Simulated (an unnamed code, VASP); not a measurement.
Ge2Bi2S: VASP beside the unnamed code

```
Ge Bi S
1.0
     4.09555    0.00000    0.00000
    -2.04778    3.54685    0.00000
     0.00000    0.00000    8.88129
Ge Bi S
2 2 1
Cartesian
  0.0000 0.0000 1.2005
  0.0000 0.0000 7.6808
  0.0000 2.3646 8.3031
  2.0478 1.1823 0.5782
  0.0000 0.0000 4.4406
```

Alike in both runs: task relaxation of cell and atoms; functional PBE; k mesh 6 × 6 × 2; occupations gaussian, width 0.1 eV; no spin polarisation.

|  | VASP | unnamed code |
| --- | --- | --- |
| version | VASP 6.6.1 | unnamed code |
| potentials or method | VASP PAW PBE potentials, release 64 (Ge_d, Bi_d, S), cutoff 600 eV | scalar-relativistic, plane waves, PAW |
| valence electrons in the cell | 64 | 64 |

```csv
,VASP,unnamed code,unnamed code less VASP
"gap on the k mesh at the Fermi level, each at its own relaxed structure (eV)",none,none,-
relaxed volume (Å³/atom),33.11,33.12,+0.010
relaxed length of the cell vector where the two differ most in proportion (Å),8.827,8.844,+0.0171
```

A gap of «none» marks a metal or a gap that the smearing closes.

Neither program's run includes spin-orbit coupling. Noted on VASP's run: the volume moved by over 15 %.

How long it took:

|  | VASP | unnamed code |
| --- | --- | --- |
| wall time | not given | 32 s |
| run on | 1 core | 1 thread |
| processor | AMD EPYC 9R45 (Zen 5) | Intel Xeon 6975P-C (Granite Rapids) |
| launch command | `mpirun -np 1 vasp_std > vasp.out` | `dft run input.yaml --threads 1 --pin off --max-ram 2560MiB --backend cpu --events-out ev --progress --plain --runs-dir out` |

Each run was timed once on a host shared with other jobs, which can slow it. The unnamed code's time covers its whole relaxation, of 13 steps. The unnamed code was a development build. These times show the scale of the cost.
